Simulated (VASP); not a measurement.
Set up this calculation in VASP 6.6.1, as the native input.

| Property | Result |
| --- | --- |
| Task | electric field gradients |
| Functional | PBEsol |
| Potentials or basis | VASP PAW PBE potentials, release 64 (Sb) |
| Cutoff | 400 eV |
| k mesh | 8 × 8 × 8 |
| Occupations | fermi-dirac, width 0.05 eV |
| Spin | no spin polarisation |
| Dipole correction | no |
| Further INCAR settings | ALGO = Normal; EDIFF = 1e-08; NBANDS = 12 |

The structure of Sb lies in POSCAR:

```
Sb
1.0
    2.1542000000      1.2437279499      3.7580000000
   -2.1542000000      1.2437279499      3.7580000000
    0.0000000000     -2.4874558998      3.7580000000
Sb
2
Direct
    0.2334900000      0.2334900000      0.2334900000
    0.7665100000      0.7665100000      0.7665100000
```

These files were run (other wordings do the same):

INCAR

```
ALGO     = Normal         # electronic algorithm
EDIFF    = 1E-8           # SCF threshold, eV
ENCUT    = 400            # plane-wave cutoff, eV
GGA      = PS             # functional
GGA_COMPAT= F            
ISIF     = 2              # what is computed and relaxed
ISMEAR   = -1             # smearing method
LASPH    = T              # aspherical terms in the spheres
LCHARG   = F              # write CHGCAR
LEFG     = T            
LREAL    = F              # projectors in reciprocal space
LWAVE    = F              # write WAVECAR
NBANDS   = 12             # bands
NELM     = 120            # most SCF steps
PREC     = Accurate       # precision mode
SIGMA    = 0.05           # smearing width, eV
```

KPOINTS

```
k-points
0
Gamma
  8 8 8
```

Potentials or basis: VASP PAW PBE potentials, release 64 (Sb).

The run is started by

```console
$ cat potpaw_PBE.64/Sb/POTCAR > POTCAR
$ mpirun -np 1 vasp_std > vasp.out
```

Results of the run:

* Pressure: 0.2 GPa
* Largest force: 0.158 eV/Å
* Band gap on the k mesh: zero (bands 5 and 6 overlap by 0.31 eV)
* Largest electric field gradient by atom: Sb -41.3 V/Å²

Caveat: without QUAD_EFG the Cq values of the log hold for a quadrupole moment of 1 mb, not for the nuclei; the PAW data sets were made with another functional, which shifts forces and pressure a little; spin-orbit coupling is left out, which moves the levels of the heavy elements.

It took 28 s on 1 thread of Intel Xeon 8481C, on a shared host, peak memory 0.18 GiB.
